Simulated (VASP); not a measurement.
# Cd2Hg3O5 (C2) in VASP: single point with PBE

Aim: the single point of Cd2Hg3O5 with PBE.

Program: VASP 6.6.1. These are calculated values, not measurements. Logs are shortened: lines on timing, memory, paths and dates and some standing lists are left out, and cuts for length are marked.

## Step 1: The cell of the first run

It takes space group C2 (No. 5, monoclinic). The conventional cell has a = 11.667 Å, b = 3.619 Å, c = 8.853 Å, α = 90.00°, β = 111.07°, γ = 90.00°. Cd (site symmetry 1) has 6 O at 2.08 to 2.96 Å within 3.0 Å. Within 3.0 Å of Hg (site symmetry 1) lie 6 O at 2.08 to 2.96 Å. Hg (site symmetry 2) has 6 O at 2.08 to 2.96 Å within 3.0 Å. O (site symmetry 1) has 5 Hg at 2.08 to 2.96 Å and 1 Cd at 2.90 Å within 3.0 Å. Within 3.0 Å of O (site symmetry 1) lie 3 Cd at 2.08 to 2.96 Å and 3 Hg at 2.08 to 2.96 Å. Within 3.0 Å of O (site symmetry 2) lie 4 Cd at 2.08 to 2.96 Å and 2 Hg at 2.90 Å.

## Step 2: Single point, PBE

The input, INCAR:

```
ALGO = Normal
EDIFF = 1E-6
ENCUT = 600
GGA = PE
GGA_COMPAT = F
ISIF = 2
ISMEAR = 0
LASPH = T
LCHARG = F
LREAL = F
LWAVE = F
NBANDS = 56
NELM = 120
PREC = Accurate
SIGMA = 0.1
```

The input, KPOINTS:

```
k-points
0
Gamma
  6 6 2
```

The input, POSCAR:

```
Cd2Hg3O5
1.0
    5.8336243200     -1.8096206500      0.0000000000
    5.8336243200      1.8096206500      0.0000000000
   -3.1822451800      0.0000000000      8.2611799600
Cd Hg O
2 3 5
Direct
    0.0000000000      0.2000000000      0.4000000000
    0.8000000000      0.0000000000      0.6000000000
    0.2000000000      0.4000000000      0.2000000000
    0.4000000000      0.6000000000      0.0000000000
    0.6000000000      0.8000000000      0.8000000000
    0.6299999900      0.1700000100      0.1000000000
    0.8299999900      0.3700000100      0.9000000000
    0.0299999900      0.5700000100      0.7000000000
    0.2299999900      0.7700000100      0.5000000000
    0.4299999900      0.9700000100      0.3000000000
```

Potentials or basis: VASP PAW PBE potentials, release 64 (Cd, Hg, O).

Launch:

```sh
$ cat potpaw_PBE.64/Cd/POTCAR potpaw_PBE.64/Hg/POTCAR potpaw_PBE.64/O/POTCAR > POTCAR
$ mpirun -np 1 vasp_std > vasp.out
```

OUTCAR:

```text
EDIFF = 1E-6
   ENCUT = 600
   GGA = PE
   ISIF = 2
   ISMEAR = 0
   LASPH = T
   LREAL = F
   NELM = 120
   PREC = Accurate

 ion  position               nearest neighbor table
   1  0.000  0.200  0.400-  10 2.08   9 2.08   3 3.40   2 3.40   2 3.77   2 3.77   3 3.77   3 3.77
                             5 3.77   4 3.77   4 3.77   5 3.77
   2  0.800  0.000  0.600-   8 2.08   9 2.08   5 3.40   1 3.40   1 3.77   1 3.77   5 3.77   5 3.77
                             3 3.77   4 3.77   4 3.77   3 3.77
   3  0.200  0.400  0.200-  10 2.08   6 2.08   9 2.90   7 2.90   1 3.40   4 3.40   1 3.77   4 3.77
                             1 3.77   4 3.77   2 3.77   2 3.77   5 3.77   5 3.77
   4  0.400  0.600  0.000-   6 2.08   7 2.08   8 2.90  10 2.90   3 3.40   5 3.40   3 3.77   5 3.77
                             5 3.77   3 3.77   2 3.77   1 3.77   2 3.77   1 3.77
   5  0.600  0.800  0.800-   8 2.08   7 2.08   9 2.90   6 2.90   2 3.40   4 3.40   2 3.77   4 3.77
                             2 3.77   4 3.77   1 3.77   1 3.77   3 3.77   3 3.77
   6  0.630  0.170  0.100-   4 2.08   3 2.08   5 2.90
   7  0.830  0.370  0.900-   4 2.08   5 2.08   3 2.90
   8  0.030  0.570  0.700-   5 2.08   2 2.08   4 2.90
   9  0.230  0.770  0.500-   1 2.08   2 2.08   3 2.90   5 2.90
  10  0.430  0.970  0.300-   3 2.08   1 2.08   4 2.90

  LATTYP: Found a base centered monoclinic cell.
 ALAT       =    11.6672486400
 B/A-ratio  =     0.3102052088
 C/A-ratio  =     0.7587818604
 COS(beta)  =    -0.3594580750

  Lattice vectors:

 A1 = (   5.8336243200,  -1.8096206500,   0.0000000000)
 A2 = (   5.8336243200,   1.8096206500,   0.0000000000)
 A3 = (  -3.1822451800,   0.0000000000,   8.2611799600)

Analysis of symmetry for initial positions (statically):
=====================================================================
 Subroutine PRICEL returns:
 Original cell was already a primitive cell.

 Routine SETGRP: Setting up the symmetry group for a
 base centered monoclinic supercell.

 Subroutine GETGRP returns: Found  2 space group operations
 (whereof  2 operations were pure point group operations)
 out of a pool of  4 trial point group operations.

The static configuration has the point symmetry C_2 .

Analysis of symmetry for dynamics (positions and initial velocities):
=====================================================================
 Subroutine PRICEL returns:
 Original cell was already a primitive cell.

 Routine SETGRP: Setting up the symmetry group for a
 base centered monoclinic supercell.

 Subroutine GETGRP returns: Found  2 space group operations
 (whereof  2 operations were pure point group operations)
 out of a pool of  4 trial point group operations.

The dynamic configuration has the point symmetry C_2 .

 Subroutine INISYM returns: Found  2 space group operations
 (whereof  2 operations are pure point group operations),
 and found     1 'primitive' translations

----------------------------------------------------------------------------------------

                                     Primitive cell

  volume of cell :     174.4207

  direct lattice vectors                    reciprocal lattice vectors
     5.833624320 -1.809620650  0.000000000     0.085710010 -0.276301003  0.033015897
     5.833624320  1.809620650  0.000000000     0.085710010  0.276301003  0.033015897
    -3.182245180  0.000000000  8.261179960     0.000000000  0.000000000  0.121048083

  length of vectors
     6.107855565  6.107855565  8.852896629     0.291167476  0.291167476  0.121048083

  position of ions in fractional coordinates (direct lattice)
     0.000000000  0.200000000  0.400000000
     0.800000000  0.000000000  0.600000000
     0.200000000  0.400000000  0.200000000
     0.400000000  0.600000000  0.000000000
     0.600000000  0.800000000  0.800000000
     0.629999990  0.170000010  0.100000000
     0.829999990  0.370000010  0.900000000
     0.029999990  0.570000010  0.700000000
     0.229999990  0.770000010  0.500000000
     0.429999990  0.970000010  0.300000000

  ion indices of the primitive-cell ions
   primitive index   ion index
                 1           1
                 2           2
                 3           3
                 4           4
                 5           5
                 6           6
                 7           7
                 8           8
                 9           9
                10          10

----------------------------------------------------------------------------------------

 KPOINTS: k-points

Automatic generation of k-mesh.
 Grid dimensions read from file:
 generate k-points for:    6    6    2

 Generating k-lattice:

  Cartesian coordinates                     Fractional coordinates (reciprocal lattice)
     0.014285002 -0.046050167  0.005502650     0.166666667  0.000000000 -0.000000000
     0.014285002  0.046050167  0.005502650     0.000000000  0.166666667 -0.000000000
     0.000000000  0.000000000  0.060524042     0.000000000  0.000000000  0.500000000

  Length of vectors
     0.048527913  0.048527913  0.060524042

  Shift w.r.t. Gamma in fractional coordinates (k-lattice)
     0.000000000  0.000000000  0.000000000

 Subroutine IBZKPT returns following result:
 ===========================================

 Found     26 irreducible k-points:

 Following reciprocal coordinates:
            Coordinates               Weight
  0.000000  0.000000  0.000000      1.000000
  0.166667  0.000000  0.000000      4.000000
  0.333333  0.000000 -0.000000      4.000000
  0.500000  0.000000 -0.000000      2.000000
  0.166667  0.166667  0.000000      2.000000
  0.333333  0.166667 -0.000000      4.000000
[... 16 lines left out ...]
  0.333333  0.333333  0.500000      2.000000
  0.500000  0.333333  0.500000      4.000000
 [... further k-points ...]
   k-points           NKPTS =     26   k-points in BZ     NKDIM =     26   number of bands    NBANDS=     56
   number of dos      NEDOS =    301   number of ions     NIONS =     10
   total plane-waves  NPLWV = 180000
   dimension x,y,z NGX =    50 NGY =   50 NGZ =   72
   dimension x,y,z NGXF=   100 NGYF=  100 NGZF=  144
   ions per type =               2   3   5
   NGX,Y,Z   is equivalent  to a cutoff of  13.61, 13.61, 13.52 a.u.
   NGXF,Y,Z  is equivalent  to a cutoff of  27.22, 27.22, 27.04 a.u.
 SYSTEM =  unknown system
   PREC   = accura    normal or accurate (medium, high low for compatibility)
   ISTART =      0    job   : 0-new  1-cont  2-samecut
   ICHARG =      2    charge: 1-file 2-atom 10-const
   ISPIN  =      1    spin polarized calculation?
   LNONCOLLINEAR =      F non collinear calculations
   LSORBIT =      F    spin-orbit coupling
   LASPH  =      T    aspherical Exc in radial PAW
   ENCUT  =  600.0 eV  44.10 Ry    6.64 a.u.  12.20 12.20 17.68*2*pi/ulx,y,z
   NELM   =    120;   NELMIN=  2; NELMDL= -5     # of ELM steps
   EDIFF  = 0.1E-05   stopping-criterion for ELM
   LREAL  =      F    real-space projection
   EDIFFG = 0.1E-04   stopping-criterion for IOM
   NSW    =      0    number of steps for IOM
   IBRION =     -1    ionic relax: 0-MD 1-quasi-New 2-CG
   NFREE  =      0    steps in history (QN), initial steepest desc. (CG)
   ISIF   =      2    stress and relaxation
   ISYM   =      2    0-nonsym 1-usesym 2-fastsym
   POTIM  = 0.5000    time-step for ionic-motion
   TEBEG  =    0.0;   TEEND  =   0.0 temperature during run
   PSTRESS=    0.0 pullay stress
   NELECT =      90.0000    total number of electrons
   NUPDOWN=      -1.0000    fix difference up-down
   EMIN   =  10.00;   EMAX   =-10.00  energy-range for DOS
   EFERMI =   0.00;   METHOD = LEGACY
   ISMEAR =     0;   SIGMA  =   0.10  broadening in eV -4-tet -1-fermi 0-gaus
   EFERMI_NEDOS =   21; number of points for ismear=-14 and -15
   IALGO  =     38    algorithm
   IMIX   =      4    mixing-type and parameters
     AMIX     =   0.40;   BMIX     =  1.00
     AMIX_MAG =   1.60;   BMIX_MAG =  1.00
  volume/ion in A,a.u.               =      17.44       117.70
  Fermi-wavevector in a.u.,A,eV,Ry     =   1.313075  2.481353 23.458714  1.724167
  Thomas-Fermi vector in A             =   2.443423
   LORBIT       =      0    0 simple, 1 ext, 2 COOP (PROOUT), +10 PAW based schemes
   GGA     = PE    functional components
   LHFCALC =     F    Hartree Fock is set to
   AEXX    =    0.0000 exact exchange contribution
   IVDW    =     0    specifies the selected vdW correction
   LEPSILON=     F    determine dielectric tensor
   LRPA    =     F    only Hartree local field effects (RPA)
 non-spin polarized calculation
 Gauss-broadening in eV      SIGMA  =   0.10
  energy-cutoff  :      600.00
  volume of cell :      174.42
 maximum number of plane-waves:      5839
 NGX is ok and might be reduce to    50
   NGX = 25   NGY = 25   NGZ = 35

 number of electron      90.0000013 magnetization

 Free energy of the ion-electron system (eV)
  ---------------------------------------------------
  ext. energy  EPLUGINS =         0.00000000
  ---------------------------------------------------
  free energy    TOTEN  =       -28.55547834 eV

  energy without entropy =      -28.54942843  energy(sigma->0) =      -28.55245338

 E-fermi :   0.7851     XC(G=0): -10.1436

 val. band max:        0.7637743885   @ k =  -0.3333   0.1667   0.0000
 cond. band min:       0.8056875091   @ k =   0.5000   0.0000   0.5000
 fundamental gap:      0.0419131206
 Fermi energy:         0.7851054970

 k-point     1 :       0.0000    0.0000    0.0000
  band No.  band energies     occupation
      1     -16.7034      2.00000
      2     -16.4734      2.00000
      3     -16.2748      2.00000
      4     -16.2139      2.00000
      5     -15.9028      2.00000
      6      -6.7911      2.00000
[... 1405 lines left out ...]
     55       9.3955      0.00000
     56       9.7428      0.00000

 [... further k-points ...]

------------------------ aborting loop because EDIFF is reached ----------------------------------------

  FORCE on cell =-STRESS in cart. coord.  units (eV):
  Direction    XX          YY          ZZ          XY          YZ          ZX
  --------------------------------------------------------------------------------------
  -------------------------------------------------------------------------------------
  Total       12.9910964     -0.3042749     -0.9278573      0.0000000      0.0000000    -11.0841320
  in kB      119.3323821     -2.7949799     -8.5230239      0.0000000      0.0000000   -101.8155693
  external PRESSURE =      36.0047927 kB  Pullay stress =       0.0000000 kB

 VOLUME and BASIS-vectors are now :
 -----------------------------------------------------------------------------
  energy-cutoff  :      600.00
  volume of cell :      174.42
      direct lattice vectors                 reciprocal lattice vectors
     5.833624320 -1.809620650  0.000000000     0.085710010 -0.276301003  0.033015897
     5.833624320  1.809620650  0.000000000     0.085710010  0.276301003  0.033015897
    -3.182245180  0.000000000  8.261179960     0.000000000  0.000000000  0.121048083

 POSITION                                       TOTAL-FORCE (eV/Angst)
 -----------------------------------------------------------------------------------
     -0.10617      0.36192      3.30447        -0.140399      1.266242      0.098423
      2.75755     -1.44770      4.95671         0.140399      1.266242     -0.098423
      2.86373      0.36192      1.65224        -0.079909      1.323302      0.141420
      5.83362      0.36192      0.00000        -0.000000      1.334403      0.000000
      5.62128      0.36192      6.60894         0.079909      1.323302     -0.141420
      4.34867     -0.83243      0.82612         0.125917     -1.361253      0.170862
      4.13633     -0.83243      7.43506        -0.125917     -1.361253     -0.170862
      1.27260      0.97720      5.78283         0.393906     -1.300822     -0.448614
      4.24250      0.97720      4.13059         0.000000     -1.189341      0.000000
      7.21240      0.97720      2.47835        -0.393906     -1.300822      0.448614
 -----------------------------------------------------------------------------------
    total drift:                                0.000000      0.002961     -0.000000

  FREE ENERGIE OF THE ION-ELECTRON SYSTEM (eV)
  ---------------------------------------------------
  free  energy   TOTEN  =       -28.5554783378 eV

  energy  without entropy=      -28.5494284312  energy(sigma->0) =      -28.55245338
```

It took 5.8 min on 1 thread of Oxide Virtual Turin-like, shared host; peak memory 0.53 GiB.

What came out:

```yaml
Free_energy: -28.5555 eV
Pressure: 3.6 GPa
Largest_force: 1.431 eV/Å
Band_gap_on_the_k_mesh: zero (bands 45 and 46 overlap by 0.59 eV)
```

Forces in eV/Å, atoms in the order of the input:
```
Cd  -0.140  1.266  0.098
Cd   0.140  1.266 -0.098
Hg  -0.080  1.323  0.141
Hg   0.000  1.334  0.000
Hg   0.080  1.323 -0.141
O    0.126 -1.361  0.171
O   -0.126 -1.361 -0.171
O    0.394 -1.301 -0.449
O    0.000 -1.189  0.000
O   -0.394 -1.301  0.449
```

Stress tensor (GPa, compression positive):
```
 11.93   0.00 -10.18
  0.00  -0.28   0.00
-10.18   0.00  -0.85
```

Levels at points of the mesh, in eV from the Fermi level:
| k point | band 43 | band 44 | band 45 | band 46 | band 47 | band 48 |
| --- | --- | --- | --- | --- | --- | --- |
| (0.00, 0.00, 0.00) | -0.87 | -0.76 | -0.58 | -0.57 | 1.75 | 1.98 |
| (0.50, 0.00, 0.00) | -0.99 | -0.57 | -0.18 | 1.74 | 2.89 | 3.01 |
| (0.50, 0.50, 0.00) | -0.90 | -0.67 | -0.66 | 0.89 | 1.07 | 1.66 |
| (0.00, 0.00, 0.50) | -0.79 | -0.65 | -0.57 | 0.13 | 0.32 | 3.15 |
| (0.50, 0.00, 0.50) | -1.09 | -0.93 | 0.02 | 2.20 | 2.57 | 2.98 |
| (0.50, 0.50, 0.50) | -0.79 | -0.71 | -0.70 | 1.13 | 1.17 | 1.48 |

Caveat: the stress differs along the axes, from -1 to 12 GPa; semilocal functionals underestimate gaps, and a narrow one can read as zero; spin-orbit coupling is left out, which moves the levels of the heavy elements; forces of over 1 eV/Å act on the atoms, so gaps and moduli don't describe the material at rest.

The gap in the log of VASP goes by the Fermi energy; the results here count the filled bands.